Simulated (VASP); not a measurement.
The system is LiSiP.

```
Li Si P
1.0
     3.86623    0.00000    0.00000
    -1.93311    3.34825    0.00000
     0.00000    0.00000    3.47337
Li Si P
1 1 1
Direct
  0.33333 0.66667 0.00000
  0.66667 0.33333 0.50000
  0.00000 0.00000 0.50000
```

The cell was generated, and may not be a known phase.

| Item | Value |
| --- | --- |
| Program | VASP 6.6.1 |
| Task | relaxation of cell and atoms |
| Functional | PBE |
| Potentials or basis | VASP PAW PBE potentials, release 64 (Li_sv, Si, P) |
| Cutoff | 750 eV |
| k mesh | 6 × 6 × 6 |
| Occupations | gaussian, width 0.1 eV |
| Spin | no spin polarisation |

At the start: pressure 7.7 GPa; volume 14.99 Å³/atom.

**Question.** How do energy, volume and symmetry change on relaxing?

**Answer.** Over 5 steps the energy falls by 45.1 meV/atom and the volume is 17.14 Å³/atom (+14.4 %); space group P-6m2 (No. 187, to 0.1 Å) before and after.

Step by step:
| step | energy change (eV) | largest force (eV/Å) | pressure (GPa) | volume (Å³) |
| --- | --- | --- | --- | --- |
| 1 | 0.0000 | 0.0000 | 7.70 | 44.96 |
| 2 | -0.1254 | 0.0000 | 0.84 | 49.81 |
| 3 | -0.1266 | 0.0000 | 0.24 | 50.39 |
| 4 | -0.1302 | 0.0000 | 0.13 | 50.65 |
| 5 | -0.1354 | 0.0000 | -0.04 | 51.43 |

Final structure:
```
Li Si P
1.0
     4.02448    0.00000    0.00000
    -2.01224    3.48530    0.00000
     0.00000    0.00000    3.66671
Li Si P
1 1 1
Direct
  0.33333 0.66667 0.00000
  0.66667 0.33333 0.50000
  0.00000 0.00000 0.50000
```

The PBE cell relaxation behind this (3 atoms in its input) took 68 s (wall time) on one MPI rank of Intel Xeon 8481C. Command: `mpirun -np 1 vasp_std > vasp.out`. The host was shared, so the time is rough.
